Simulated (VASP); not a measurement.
# BN (P6_3/mmc) in VASP: a series of runs

The runs below take BN through relaxation of cell and atoms, single point, with PBE+D3(BJ), PBE.

All numbers are computed with VASP 6.6.1; they aren't measurements. Logs are shortened: lines on timing, memory, paths and dates and some standing lists are left out, and cuts for length are marked.

### Step 1. The cell of the first run

The structure is hexagonal, space group P6_3/mmc (No. 194). Conventional cell: a = 2.506 Å, b = 2.506 Å, c = 6.616 Å, α = 90.00°, β = 90.00°, γ = 120.00°. Within 1.9 Å of B (site symmetry -6m2) lie 3 N at 1.45 Å. N (site symmetry -6m2) has 3 B at 1.45 Å within 1.9 Å.

### Step 2. Relaxation of cell and atoms, PBE+D3(BJ), target pressure 1.25 GPa, at which the enthalpy is minimised

INCAR reads:

```
SYSTEM = BN
PREC = Accurate
ENCUT = 600
EDIFF = 1E-7
ISMEAR = 0
SIGMA = 0.01
LREAL = .False.
LASPH = .True.
NELM = 120
ALGO = Normal
ISIF = 3
LWAVE = .False.
LCHARG = .False.
GGA = PE
IVDW = 12
IBRION = 2
NSW = 80
EDIFFG = -0.002
PSTRESS = 12.5
GGA_COMPAT = .False.
NELMIN = 4
```

KPOINTS reads:

```
regular mesh
0
Gamma
  12 12 4
  0 0 0
```

POSCAR reads:

```
BN
1.0
    2.5064237052      0.0000000000      0.0000000000
   -1.2532118526      2.1706266014      0.0000000000
    0.0000000000      0.0000000000      6.6156725754
B N
2 2
Direct
    0.3333333333      0.6666666667      0.2500000000
    0.6666666667      0.3333333333      0.7500000000
    0.3333333333      0.6666666667      0.7500000000
    0.6666666667      0.3333333333      0.2500000000
```

Potentials or basis: VASP PAW PBE potentials, release 64 (B, N).

Launch:

```sh
$ cat potpaw_PBE.64/B/POTCAR potpaw_PBE.64/N/POTCAR > POTCAR
$ mpirun -np 1 vasp_std > vasp.out
```

OUTCAR:

```text
SYSTEM = BN
   PREC = Accurate
   ENCUT = 600
   EDIFF = 1E-7
   ISMEAR = 0
   LREAL = .False.
   LASPH = .True.
   NELM = 120
   ISIF = 3
   GGA = PE
   IVDW = 12
   IBRION = 2
   NSW = 80
   EDIFFG = -0.002
   PSTRESS = 12.5
   NELMIN = 4
 IVDW          = 12

 ion  position               nearest neighbor table
   1  0.333  0.667  0.250-   4 1.45   4 1.45   4 1.45
   2  0.667  0.333  0.750-   3 1.45   3 1.45   3 1.45
   3  0.333  0.667  0.750-   2 1.45   2 1.45   2 1.45
   4  0.667  0.333  0.250-   1 1.45   1 1.45   1 1.45

  LATTYP: Found a hexagonal cell.
 ALAT       =     2.5064237052
 C/A-ratio  =     2.6394869158

  Lattice vectors:

 A1 = (   2.5064237052,   0.0000000000,   0.0000000000)
 A2 = (  -1.2532118526,   2.1706266014,   0.0000000000)
 A3 = (   0.0000000000,   0.0000000000,   6.6156725754)

Analysis of symmetry for initial positions (statically):
=====================================================================
 Subroutine PRICEL returns:
 Original cell was already a primitive cell.

 Routine SETGRP: Setting up the symmetry group for a
 hexagonal supercell.

 Subroutine GETGRP returns: Found 24 space group operations
 (whereof 12 operations were pure point group operations)
 out of a pool of 24 trial point group operations.

The static configuration has the point symmetry D_3d.
 The point group associated with its full space group is D_6h.

Analysis of symmetry for dynamics (positions and initial velocities):
=====================================================================
 Subroutine PRICEL returns:
 Original cell was already a primitive cell.

 Routine SETGRP: Setting up the symmetry group for a
 hexagonal supercell.

 Subroutine GETGRP returns: Found 24 space group operations
 (whereof 12 operations were pure point group operations)
 out of a pool of 24 trial point group operations.

The dynamic configuration has the point symmetry D_3d.
 The point group associated with its full space group is D_6h.

 Subroutine INISYM returns: Found 24 space group operations
 (whereof 12 operations are pure point group operations),
 and found     1 'primitive' translations

----------------------------------------------------------------------------------------

                                     Primitive cell

  volume of cell :      35.9926

  direct lattice vectors                    reciprocal lattice vectors
     2.506423705  0.000000000  0.000000000     0.398974841  0.230348232  0.000000000
    -1.253211853  2.170626601  0.000000000     0.000000000  0.460696464  0.000000000
     0.000000000  0.000000000  6.615672575     0.000000000  0.000000000  0.151156211

  length of vectors
     2.506423705  2.506423705  6.615672575     0.460696464  0.460696464  0.151156211

  position of ions in fractional coordinates (direct lattice)
     0.333333333  0.666666667  0.250000000
     0.666666667  0.333333333  0.750000000
     0.333333333  0.666666667  0.750000000
     0.666666667  0.333333333  0.250000000

  ion indices of the primitive-cell ions
   primitive index   ion index
                 1           1
                 2           2
                 3           3
                 4           4

----------------------------------------------------------------------------------------

 KPOINTS: regular mesh

Automatic generation of k-mesh.
 Grid dimensions read from file:
 generate k-points for:   12   12    4

 Generating k-lattice:

  Cartesian coordinates                     Fractional coordinates (reciprocal lattice)
     0.033247903  0.019195686  0.000000000     0.083333333  0.000000000  0.000000000
     0.000000000  0.038391372  0.000000000     0.000000000  0.083333333  0.000000000
     0.000000000  0.000000000  0.037789053     0.000000000  0.000000000  0.250000000

  Length of vectors
     0.038391372  0.038391372  0.037789053

  Shift w.r.t. Gamma in fractional coordinates (k-lattice)
     0.000000000  0.000000000  0.000000000

 Subroutine IBZKPT returns following result:
 ===========================================

 Found     57 irreducible k-points:

 Following reciprocal coordinates:
            Coordinates               Weight
  0.000000  0.000000  0.000000      1.000000
  0.083333  0.000000  0.000000      6.000000
  0.166667  0.000000  0.000000      6.000000
  0.250000 -0.000000  0.000000      6.000000
  0.333333  0.000000  0.000000      6.000000
  0.416667 -0.000000  0.000000      6.000000
[... 16 lines left out ...]
  0.250000 -0.000000  0.250000     12.000000
  0.333333  0.000000  0.250000     12.000000
 [... further k-points ...]
   k-points           NKPTS =     57   k-points in BZ     NKDIM =     57   number of bands    NBANDS=     12
   number of dos      NEDOS =    301   number of ions     NIONS =      4
   total plane-waves  NPLWV =  21600
   dimension x,y,z NGX =    20 NGY =   20 NGZ =   54
   dimension x,y,z NGXF=    40 NGYF=   40 NGZF=  108
   ions per type =               2   2
   NGX,Y,Z   is equivalent  to a cutoff of  13.27, 13.27, 13.57 a.u.
   NGXF,Y,Z  is equivalent  to a cutoff of  26.53, 26.53, 27.14 a.u.
 SYSTEM =  BN
   PREC   = accura    normal or accurate (medium, high low for compatibility)
   ISTART =      0    job   : 0-new  1-cont  2-samecut
   ICHARG =      2    charge: 1-file 2-atom 10-const
   ISPIN  =      1    spin polarized calculation?
   LNONCOLLINEAR =      F non collinear calculations
   LSORBIT =      F    spin-orbit coupling
   LASPH  =      T    aspherical Exc in radial PAW
   ENCUT  =  600.0 eV  44.10 Ry    6.64 a.u.   5.01  5.01 13.21*2*pi/ulx,y,z
   NELM   =    120;   NELMIN=  4; NELMDL= -5     # of ELM steps
   EDIFF  = 0.1E-06   stopping-criterion for ELM
   LREAL  =      F    real-space projection
   EDIFFG = -.2E-02   stopping-criterion for IOM
   NSW    =     80    number of steps for IOM
   IBRION =      2    ionic relax: 0-MD 1-quasi-New 2-CG
   NFREE  =      1    steps in history (QN), initial steepest desc. (CG)
   ISIF   =      3    stress and relaxation
   ISYM   =      2    0-nonsym 1-usesym 2-fastsym
   POTIM  = 0.5000    time-step for ionic-motion
   TEBEG  =    0.0;   TEEND  =   0.0 temperature during run
   PSTRESS=   12.5 pullay stress
   NELECT =      16.0000    total number of electrons
   NUPDOWN=      -1.0000    fix difference up-down
   EMIN   =  10.00;   EMAX   =-10.00  energy-range for DOS
   EFERMI =   0.00;   METHOD = LEGACY
   ISMEAR =     0;   SIGMA  =   0.01  broadening in eV -4-tet -1-fermi 0-gaus
   EFERMI_NEDOS =   21; number of points for ismear=-14 and -15
   IALGO  =     38    algorithm
   IMIX   =      4    mixing-type and parameters
     AMIX     =   0.40;   BMIX     =  1.00
     AMIX_MAG =   1.60;   BMIX_MAG =  1.00
  volume/ion in A,a.u.               =       9.00        60.72
  Fermi-wavevector in a.u.,A,eV,Ry     =   1.249425  2.361071 21.239559  1.561064
  Thomas-Fermi vector in A             =   2.383466
   LORBIT       =      0    0 simple, 1 ext, 2 COOP (PROOUT), +10 PAW based schemes
   GGA     = PE    functional components
   LHFCALC =     F    Hartree Fock is set to
   AEXX    =    0.0000 exact exchange contribution
   IVDW    =    12    specifies the selected vdW correction
   LEPSILON=     F    determine dielectric tensor
   LRPA    =     F    only Hartree local field effects (RPA)
 conjugate gradient relaxation of ions
 non-spin polarized calculation
 Gauss-broadening in eV      SIGMA  =   0.01
  energy-cutoff  :      600.00
  volume of cell :       35.99
 maximum number of plane-waves:      1224
 NGX is ok and might be reduce to    20

--------------------------------------- Ionic step        1  -------------------------------------------

 number of electron      15.9999998 magnetization

 Free energy of the ion-electron system (eV)
  ---------------------------------------------------
  ext. energy  EPLUGINS =         0.00000000
  ---------------------------------------------------
  free energy    TOTEN  =       -35.15818363 eV

  energy without entropy =      -35.15818363  energy(sigma->0) =      -35.15818363

------------------------ aborting loop because EDIFF is reached ----------------------------------------

 Edisp (eV)   -0.56605

 E8    (eV) :    -0.1658

  FORCE on cell =-STRESS in cart. coord.  units (eV):
  Direction    XX          YY          ZZ          XY          YZ          ZX
  --------------------------------------------------------------------------------------
  -------------------------------------------------------------------------------------
  Total      -0.00541    -0.00541    -0.05787     0.00000    -0.00000     0.00000
  in kB      -0.24061    -0.24061    -2.57597     0.00000    -0.00000     0.00000
  external pressure =      -13.52 kB  Pullay stress =       12.50 kB
[... 107 lines left out ...]
  FREE ENERGIE OF THE ION-ELECTRON SYSTEM (eV)
  ---------------------------------------------------
  free  energy   TOTEN  =       -35.7234410155 eV

  energy  without entropy=      -35.7234410155  energy(sigma->0) =      -35.72344102

  enthalpy is  TOTEN    =       -35.4443867341 eV   P V=        0.2790542814

[... ionic steps 4 to 7 ...]

--------------------------------------- Ionic step        8  -------------------------------------------

 number of electron      16.0000000 magnetization

------------------------ aborting loop because EDIFF is reached ----------------------------------------

 Edisp (eV)   -0.59727

 E8    (eV) :    -0.1758
[... 77 lines left out ...]
  enthalpy is  TOTEN    =       -35.4510276182 eV   P V=        0.2695214757

--------------------------------------- Ionic step       10  -------------------------------------------

 number of electron      16.0000000 magnetization

 Free energy of the ion-electron system (eV)
  ---------------------------------------------------
  ext. energy  EPLUGINS =         0.00000000
  ---------------------------------------------------
  free energy    TOTEN  =       -35.12318276 eV

  energy without entropy =      -35.12318276  energy(sigma->0) =      -35.12318276

 E-fermi :   2.7462     XC(G=0): -10.3726

 val. band max:        2.6970308575   @ k =   0.3333   0.2500   0.0000
 cond. band min:       6.8699840863   @ k =   0.5000  -0.0000   0.0000
 fundamental gap:      4.1729532288
 Fermi energy:         2.7462285405

 k-point     1 :       0.0000    0.0000    0.0000
  band No.  band energies     occupation
      1     -15.2086      2.00000
      2     -14.7961      2.00000
      3      -3.7802      2.00000
      4      -1.1466      2.00000
      5       1.3186      2.00000
      6       1.3186      2.00000
      7       1.3766      2.00000
      8       1.3766      2.00000
      9       8.2291      0.00000
     10      13.4998      0.00000
     11      14.1798      0.00000
     12      14.1798      0.00000
[... 331 lines left out ...]
 k-point    24 :       0.3333    0.0000    0.2500
  band No.  band energies     occupation
      1     -13.1645      2.00000
      2     -12.9530      2.00000
      3      -4.2513      2.00000
      4      -4.1621      2.00000
      5      -0.9339      2.00000
      6      -0.8676      2.00000
      7      -0.6744      2.00000
      8       0.8392      2.00000
      9       9.4437      0.00000
     10      10.2259      0.00000
     11      11.8503      0.00000
     12      12.8772      0.00000

 [... further k-points ...]

------------------------ aborting loop because EDIFF is reached ----------------------------------------

 Edisp (eV)   -0.59683

 E8    (eV) :    -0.1757

  FORCE on cell =-STRESS in cart. coord.  units (eV):
  Direction    XX          YY          ZZ          XY          YZ          ZX
  --------------------------------------------------------------------------------------
  -------------------------------------------------------------------------------------
  Total       0.26980     0.26980     0.26771     0.00000    -0.00000     0.00000
  in kB      12.55238    12.55238    12.45556     0.00000    -0.00000     0.00000
  external pressure =        0.02 kB  Pullay stress =       12.50 kB
[... 19 lines left out ...]
  FREE ENERGIE OF THE ION-ELECTRON SYSTEM (eV)
  ---------------------------------------------------
  free  energy   TOTEN  =       -35.7200116938 eV

  energy  without entropy=      -35.7200116938  energy(sigma->0) =      -35.72001169

  enthalpy is  TOTEN    =       -35.4513423174 eV   P V=        0.2686693764

 reached required accuracy - stopping structural energy minimisation
```

Wall time 3.1 min (1 thread of Intel Xeon 8481C, shared host); peak memory 0.18 GiB.

Results:

```yaml
Free_energy: -35.7200 eV
Relaxed_volume: 8.61 Å³/atom
Relaxed_cell: a = 2.503 Å, b = 2.503 Å, c = 6.345 Å, α = 90.00°, β = 90.00°, γ = 120.00°
Space_group_after_relaxing_to_0.1_Å: P6_3/mmc (No. 194)
Energy_change_on_relaxing_the_run_minimises_the_enthalpy: +1.1 meV/atom
Ionic_steps: 10
Pressure_after_relaxing: 1.3 GPa
Band_gap_on_the_k_mesh: 4.17 eV (least direct gap 4.54 eV)
Dispersion_energy_per_atom: -0.149 eV
```

Step by step:
| step | energy change (eV) | largest force (eV/Å) | pressure (GPa) | volume (Å³) |
| --- | --- | --- | --- | --- |
| 1 | 0.0000 | 0.0000 | -0.10 | 35.99 |
| 2 | 0.0027 | 0.0000 | 2.46 | 35.60 |
| 3 | 0.0008 | 0.0000 | 1.35 | 35.77 |
| 4 | 0.0006 | 0.0000 | 1.34 | 35.57 |
| 5 | 0.0013 | 0.0000 | 1.37 | 34.98 |
| 6 | 0.0109 | 0.0000 | 1.57 | 33.80 |
| 7 | 0.0041 | 0.0000 | 1.44 | 34.45 |
| 8 | 0.0044 | 0.0000 | 1.44 | 34.41 |
| 9 | 0.0037 | 0.0000 | 0.39 | 34.55 |
| 10 | 0.0042 | 0.0000 | 1.25 | 34.44 |

Final structure:
```
B N
1.0
     2.50341    0.00000    0.00000
    -1.25171    2.16802    0.00000
     0.00000    0.00000    6.34488
B N
2 2
Direct
  0.33333 0.66667 0.25000
  0.66667 0.33333 0.75000
  0.33333 0.66667 0.75000
  0.66667 0.33333 0.25000
```

Levels at points of the mesh, in eV from the valence-band top:
| k point | band 6 | band 7 | band 8 | band 9 | band 10 | band 11 |
| --- | --- | --- | --- | --- | --- | --- |
| (0.00, 0.00, 0.00) | -1.38 | -1.32 | -1.32 | 5.53 | 10.80 | 11.48 |
| (0.50, 0.00, 0.00) | -4.10 | -1.65 | -0.37 | 4.17 | 5.83 | 9.55 |
| (0.00, 0.00, 0.50) | -1.35 | -1.35 | -1.35 | 8.15 | 8.15 | 11.57 |
| (0.50, 0.00, 0.50) | -4.15 | -0.97 | -0.97 | 4.68 | 4.68 | 9.92 |

Caveat: the cell is relaxed towards a set pressure, so the run minimises the enthalpy, not the energy.

### Step 3. Single point, PBE

This run uses another cell than the first one, of 8.43 Å³/atom.

INCAR reads:

```
SYSTEM = BN
ALGO = Normal
EDIFF = 1E-6
ENCUT = 600
GGA = PE
GGA_COMPAT = .FALSE.
ISIF = 2
ISMEAR = 0
LASPH = .TRUE.
LCHARG = .FALSE.
LREAL = .FALSE.
LWAVE = .FALSE.
NBANDS = 16
NELM = 120
PREC = Accurate
SIGMA = 0.01
```

KPOINTS reads:

```
k-points
0
G
  12 12 4
  0 0 0
```

POSCAR reads:

```
BN
1.0
    2.5008332569      0.0000000000      0.0000000000
   -1.2504166284      2.1657851311      0.0000000000
    0.0000000000      0.0000000000      6.2259822198
B N
2 2
Direct
    0.3333333333      0.6666666667      0.2500000000
    0.6666666667      0.3333333333      0.7500000000
    0.3333333333      0.6666666667      0.7500000000
    0.6666666667      0.3333333333      0.2500000000
```

Potentials or basis: VASP PAW PBE potentials, release 64 (B, N).

Launch:

```sh
$ cat potpaw_PBE.64/B/POTCAR potpaw_PBE.64/N/POTCAR > POTCAR
$ mpirun -np 1 vasp_std > vasp.out
```

It took 18 s on 1 thread of Intel Xeon 8481C, shared host; peak memory 0.16 GiB.

It converged, with:

| Property | Result |
| --- | --- |
| Free energy | -35.0962 eV |
| Pressure | 5.5 GPa |
| Band gap on the k mesh | 4.14 eV (least direct gap 4.48 eV) |

Stress tensor (GPa, compression positive):
```
5.39 0.00 0.00
0.00 5.39 0.00
0.00 0.00 5.68
```

Levels at points of the mesh, in eV from the valence-band top:
```csv
k point,band 5,band 6,band 7,band 8,band 9,band 10,band 11,band 12
"(0.00, 0.00, 0.00)",-1.40,-1.40,-1.33,-1.33,5.67,11.01,11.48,11.48
"(0.50, 0.00, 0.00)",-4.23,-4.11,-1.74,-0.34,4.14,5.92,9.59,9.86
"(0.00, 0.00, 0.50)",-1.36,-1.36,-1.36,-1.36,8.38,8.38,11.58,11.58
"(0.50, 0.00, 0.50)",-4.17,-4.17,-0.99,-0.99,4.67,4.67,9.94,9.94
```

Caveat: the cell stands under pressure; this functional lacks dispersion, which binds layers or chains, so the pressure and a relaxed spacing across them are unreliable.
